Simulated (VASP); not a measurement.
Write the native input for VASP 6.6.1 that does the following.

```yaml
Task: single point
Functional: r2SCAN
Potentials_or_basis: VASP PAW PBE potentials, release 64 (Hf_pv, N)
Cutoff: 520 eV
k_mesh: 22 × 22 × 22
Occupations: gaussian, width 0.15 eV
Spin: no spin polarisation
Dipole_correction: no
Further_INCAR_settings: ALGO = Normal; EDIFF = 1e-06; NBANDS = 14
```

HfN:

```
Hf N
1.0
     0.00000    2.44581    2.44581
     2.17066    0.00000    2.44581
     2.17066    2.44581    0.00000
Hf N
1 1
Direct
  0.00000 0.00000 0.00000
  0.75000 0.75000 0.75000
```

This cell differs from its parent crystal: strain -0.1125 x Voigt [1, 0, 0, 0, 0, 0].

One way to write it, as run:

POSCAR

```
HfN
1.0
    0.0000000000      2.4458088211      2.4458088211
    2.1706553287      0.0000000000      2.4458088211
    2.1706553287      2.4458088211      0.0000000000
Hf N
1 1
Direct
    0.0000000000      0.0000000000      0.0000000000
    0.7500000000      0.7500000000      0.7500000000
```

INCAR.step1

```
ALGO     = Normal         # electronic algorithm
EDIFF    = 1E-4           # SCF threshold, eV
ENCUT    = 520            # plane-wave cutoff, eV
GGA      = PE             # functional
ISMEAR   = 0              # smearing method
LASPH    = True           # aspherical terms in the spheres
LCHARG   = False          # write CHGCAR
LREAL    = False          # projectors in reciprocal space
LWAVE    = True           # write WAVECAR
NBANDS   = 14             # bands
NELM     = 60             # most SCF steps
PREC     = Accurate       # precision mode
SIGMA    = 0.15           # smearing width, eV
```

INCAR.step2

```
ALGO     = Normal         # electronic algorithm
EDIFF    = 1E-6           # SCF threshold, eV
ENCUT    = 520            # plane-wave cutoff, eV
ISIF     = 2              # what is computed and relaxed
ISMEAR   = 0              # smearing method
ISTART   = 1            
LASPH    = True           # aspherical terms in the spheres
LCHARG   = False          # write CHGCAR
LMIXTAU  = True         
LREAL    = False          # projectors in reciprocal space
LWAVE    = False          # write WAVECAR
METAGGA  = R2SCAN         # meta-GGA
NBANDS   = 14             # bands
NELM     = 60             # most SCF steps
PREC     = Accurate       # precision mode
SIGMA    = 0.15           # smearing width, eV
```

KPOINTS

```
k-points
0
Gamma
  22 22 22
```

Potentials or basis: VASP PAW PBE potentials, release 64 (Hf_pv, N).

Run with:

```console
$ cat potpaw_PBE.64/Hf_pv/POTCAR potpaw_PBE.64/N/POTCAR > POTCAR
$ cp INCAR.step1 INCAR
$ mpirun -np 1 vasp_std > vasp.out
$ cp INCAR.step2 INCAR
$ mpirun -np 1 vasp_std > vasp.out
```

Results of the run:

```
Pressure               : 28.2 GPa
Band gap on the k mesh : zero (an odd number of electrons rules out a gap without spin polarisation)
```

Caveat: the cell differs from its parent crystal (strain -0.1125 x Voigt [1, 0, 0, 0, 0, 0]); the stress differs along the axes, from 24 to 38 GPa; the PAW data sets were made with another functional, which shifts forces and pressure a little; spin-orbit coupling is left out, which moves the levels of the heavy elements; an odd number of electrons without spin polarisation forces a metal; a magnetic or distorted state may lie lower.

Wall time 6 min on 1 thread of Intel(R) Xeon(R) 6975P-C (Granite Rapids), on a shared host, peak memory 0.42 GiB.
